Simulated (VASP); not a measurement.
# MnO2 (P4_2/mnm) in VASP: notebook, part 2 of 2

VASP 6.6.1. The steps go on from the part before.

## Step 4: Single point, PBEsol

This run uses another cell than the first one, of 9.25 Å³/atom, 1.020 times its volume.

INCAR reads:

```
SYSTEM = MnO2
PREC     = Accurate       ! precision mode
ENCUT    = 520            ! plane-wave cutoff, eV
EDIFF    = 1E-7           ! SCF threshold, eV
ISMEAR   = -1             ! smearing method
SIGMA    = 0.05           ! smearing width, eV
LREAL    = .False.        ! projectors in reciprocal space
LASPH    = .True.         ! aspherical terms in the spheres
NELM     = 60             ! most SCF steps
ALGO     = Normal         ! electronic algorithm
ISIF     = 2              ! what is computed and relaxed
LWAVE    = .False.        ! write WAVECAR
LCHARG   = .True.         ! write CHGCAR
GGA      = PS             ! functional
LELF     = .True.         ! ELF
LVHAR    = .True.       
NBANDS   = 34             ! bands
```

KPOINTS reads:

```
regular mesh
0
Gamma
  6 6 9
  0 0 0
```

POSCAR reads:

```
MnO2
1.0
    4.4004184607      0.0000000000      0.0000000000
    0.0000000000      4.4004184607      0.0000000000
    0.0000000000      0.0000000000      2.8670779400
Mn O
2 4
Direct
    0.5000000000      0.5000000000      0.5000000000
    0.0000000000      0.0000000000      0.0000000000
    0.8049161500      0.1950838500      0.5000000000
    0.6950838500      0.6950838500      0.0000000000
    0.1950838500      0.8049161500      0.5000000000
    0.3049161500      0.3049161500      0.0000000000
```

On the command line:

```sh
$ cat potpaw_PBE.64/Mn_pv/POTCAR potpaw_PBE.64/O/POTCAR > POTCAR
$ mpirun -np 1 vasp_std > vasp.out
```

It took 57 s on 1 thread of Intel Xeon Platinum 8559C (Emerald Rapids), shared host; peak memory 0.22 GiB.

The run converged. Its results:

```yaml
Free_energy: -49.2944 eV
Pressure: -14.4 GPa
Largest_force: 0.190 eV/Å
Band_gap_on_the_k_mesh: zero (band 25 reaches 5.59 eV, above the bottom of band 26 at 4.62 eV)
```

Forces on the atoms (eV/Å):
```
Mn   0.000  0.000  0.000
Mn   0.000  0.000  0.000
O   -0.134  0.134  0.000
O    0.134  0.134  0.000
O    0.134 -0.134  0.000
O   -0.134 -0.134  0.000
```

Stress tensor (GPa, compression positive):
```
-12.03   0.00   0.00
  0.00 -12.03   0.00
  0.00   0.00 -19.18
```

Levels at points of the mesh, in eV from the Fermi level:
| k point | band 23 | band 24 | band 25 | band 26 | band 27 | band 28 |
| --- | --- | --- | --- | --- | --- | --- |
| (0.00, 0.00, 0.00) | -1.01 | -0.67 | -0.67 | -0.62 | -0.48 | 1.01 |
| (0.50, 0.00, 0.00) | -0.29 | -0.29 | -0.03 | -0.03 | 0.56 | 0.56 |
| (0.50, 0.50, 0.00) | -0.93 | -0.93 | -0.65 | -0.65 | 1.00 | 1.00 |

Caveat: the PAW data sets were made with another functional, which shifts forces and pressure a little; the run has no spin polarisation; semilocal functionals often make such compounds metallic where correlation or magnetic order opens a gap, which also shifts bond lengths. Spin polarisation is off, so any magnetic state and its effect on volume and gap are missing.

## Step 5: Single point, r2SCAN, collinear spin, ferromagnetic start

This run uses another cell than the first one, of 9.25 Å³/atom, 1.020 times its volume.

POSCAR is that of step 4.

INCAR.step1 reads:

```
PREC = Accurate
ENCUT = 520
ISMEAR = -1
SIGMA = 0.05
LREAL = F
LASPH = T
NELM = 150
ISPIN = 2
MAGMOM = 4 4 0 0 0 0
LMAXMIX = 4
NBANDS = 38
GGA = PE
ALGO = Normal
EDIFF = 1E-4
LWAVE = T
LCHARG = F
```

INCAR.step2 reads:

```
PREC = Accurate
ENCUT = 520
EDIFF = 1E-7
ISMEAR = -1
SIGMA = 0.05
LREAL = F
LASPH = T
NELM = 150
ALGO = Normal
ISIF = 2
LWAVE = F
LCHARG = F
ISPIN = 2
MAGMOM = 4 4 0 0 0 0
LORBIT = 11
LMAXMIX = 4
METAGGA = R2SCAN
LMIXTAU = T
NBANDS = 38
ISTART = 1
```

KPOINTS reads:

```
regular mesh
0
Gamma
  6 6 8
```

On the command line:

```sh
$ cat potpaw_PBE.64/Mn_pv/POTCAR potpaw_PBE.64/O/POTCAR > POTCAR
$ cp INCAR.step1 INCAR
$ mpirun -np 1 vasp_std > vasp.out
$ cp INCAR.step2 INCAR
$ mpirun -np 1 vasp_std > vasp.out
```

Run time: 8.7 min. Hardware: 1 thread of AMD EPYC 9R45 (Zen 5), shared host; peak memory 0.27 GiB.

The run converged. Its results:

- Free energy: -65.4032 eV
- Pressure: 0.3 GPa
- Largest force: 0.018 eV/Å
- Net moment: 6.00 μB per cell
- Site moments: Mn +2.81; O +0.06 μB
- Valence electrons inside the program's atomic spheres: Mn 11.68; O 5.07

Forces in eV/Å, atoms in the order of the input:
```
Mn   0.000  0.000  0.000
Mn   0.000  0.000  0.000
O    0.013 -0.013  0.000
O   -0.013 -0.013  0.000
O   -0.013  0.013  0.000
O    0.013  0.013  0.000
```

Levels at points of the mesh, in eV from the Fermi level:
Spin up:
| k point | band 26 | band 27 | band 28 | band 29 | band 30 | band 31 |
| --- | --- | --- | --- | --- | --- | --- |
| (0.00, 0.00, 0.00) | -1.08 | -0.60 | -0.58 | 0.04 | 3.11 | 3.11 |
| (0.50, 0.00, 0.00) | -1.57 | -0.98 | -0.98 | 2.56 | 2.56 | 2.90 |
| (0.50, 0.50, 0.00) | -1.97 | -0.25 | -0.25 | 1.73 | 1.73 | 3.07 |
| (0.00, 0.00, 0.50) | -1.40 | -0.42 | -0.42 | 1.62 | 1.62 | 2.09 |
| (0.50, 0.00, 0.50) | -1.88 | -0.32 | -0.32 | 0.49 | 0.49 | 3.68 |
| (0.50, 0.50, 0.50) | -1.16 | -0.88 | -0.88 | 2.12 | 2.12 | 2.30 |
Spin down:
```
           k point  band 19  band 20  band 21  band 22  band 23  band 24  band 25  band 26
(0.00, 0.00, 0.00)    -1.54    -0.78    -0.78    -0.09     0.91     1.23     1.39     1.39
(0.50, 0.00, 0.00)    -2.73    -2.73    -1.00    -1.00     1.63     1.63     2.01     2.01
(0.50, 0.50, 0.00)    -2.43    -2.43    -1.80    -1.80     0.92     0.92     1.40     1.40
(0.00, 0.00, 0.50)    -2.88    -2.88    -2.21    -2.21     2.01     2.01     2.22     2.22
(0.50, 0.00, 0.50)    -2.73    -2.73    -1.40    -1.40     1.12     1.12     2.01     2.01
(0.50, 0.50, 0.50)    -1.62    -1.62    -1.27    -1.27     1.88     1.88     2.09     2.09
```

Caveat: the PAW data sets were made with another functional, which shifts forces and pressure a little; semilocal functionals often make such compounds metallic where correlation or magnetic order opens a gap, which also shifts bond lengths; only a ferromagnetic start was run, and an antiferromagnetic order may lie lower in energy.

## Step 6: Summary

```csv
level,spin,cell,k mesh,gap on the mesh (eV),pressure (GPa),moment (μB),largest force (eV/Å)
PBEsol,"collinear, ferromagnetic start","a = 4.371, b = 4.371, c = 2.848 Å, 6 atoms",6 × 6 × 9,none,2.9,5.94,0.05
PBEsol,"collinear, ferromagnetic start","a = 4.487, b = 4.487, c = 2.923 Å, 6 atoms",6 × 6 × 9,none,-14.7,6.00,0.27
PBEsol,off,"a = 4.400, b = 4.400, c = 2.867 Å, 6 atoms",6 × 6 × 9,none,-14.4,-,0.19
r2SCAN,"collinear, ferromagnetic start","a = 4.400, b = 4.400, c = 2.867 Å, 6 atoms",6 × 6 × 8,-,0.3,6.00,0.02
```

Alike in all rows: task single point; potentials or basis VASP PAW PBE potentials, release 64 (Mn_pv, O); cutoff (eV) 520; smearing fermi-dirac 0.05 eV.

Caveats: the PAW data sets were made with another functional, which shifts forces and pressure a little; semilocal functionals often make such compounds metallic where correlation or magnetic order opens a gap, which also shifts bond lengths.

Absolute energies hang on the potentials; compare differences alone.
